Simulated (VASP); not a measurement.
The system is MnSi (rocksalt type).

```
Mn Si
1.0
     0.00000    2.38463    2.38463
     2.38463    0.00000    2.38463
     2.38463    2.38463    0.00000
Mn Si
1 1
Cartesian
  0.0000 0.0000 0.0000
  2.3846 2.3846 2.3846
```

| Item | Value |
| --- | --- |
| Program | VASP 6.6.1 |
| Task | relaxation of cell and atoms |
| Functional | r2SCAN |
| Potentials or basis | VASP PAW PBE potentials, release 64 (Mn_pv, Si) |
| Cutoff | 600 eV |
| k mesh | 14 × 14 × 14 |
| Occupations | fermi-dirac, width 0.05 eV |
| Spin | collinear spin, ferromagnetic start |
| Starting moments | [3.0, 0.0] μB |

At the start: pressure 11.9 GPa; volume 13.56 Å³/atom.

How do energy, volume and symmetry change on relaxing?

Over 5 steps the energy falls by 51.7 meV/atom and the volume is 15.02 Å³/atom (+10.8 %); space group Fm-3m (No. 225, to 0.1 Å) before and after; moment 2.99 μB per cell.

The path:
```
step  energy change (eV)  largest force (eV/Å)  pressure (GPa)  volume (Å³)
   1              0.0000                0.0000           11.92        27.12
   2             -0.0901                0.0000           -3.40        31.28
   3             -0.1034                0.0000           -0.15        30.10
   4             -0.1034                0.0000            0.06        30.04
   5             -0.1034                0.0000            0.04        30.04
```

Final structure:
```
Mn Si
1.0
     0.00000    2.46720    2.46720
     2.46720    0.00000    2.46720
     2.46720    2.46720    0.00000
Mn Si
1 1
Direct
  0.00000 0.00000 0.00000
  0.50000 0.50000 0.50000
```

Caveat: the PAW data sets were made with another functional, which shifts forces and pressure a little.

Time and hardware: the r2SCAN cell relaxation behind this (2 atoms in its input) took 21 min of wall time on one MPI rank of Intel Xeon Platinum 8259CL (Skylake/Cascade Lake). The command was `mpirun -np 1 vasp_std > vasp.out`. The host was shared with other jobs.
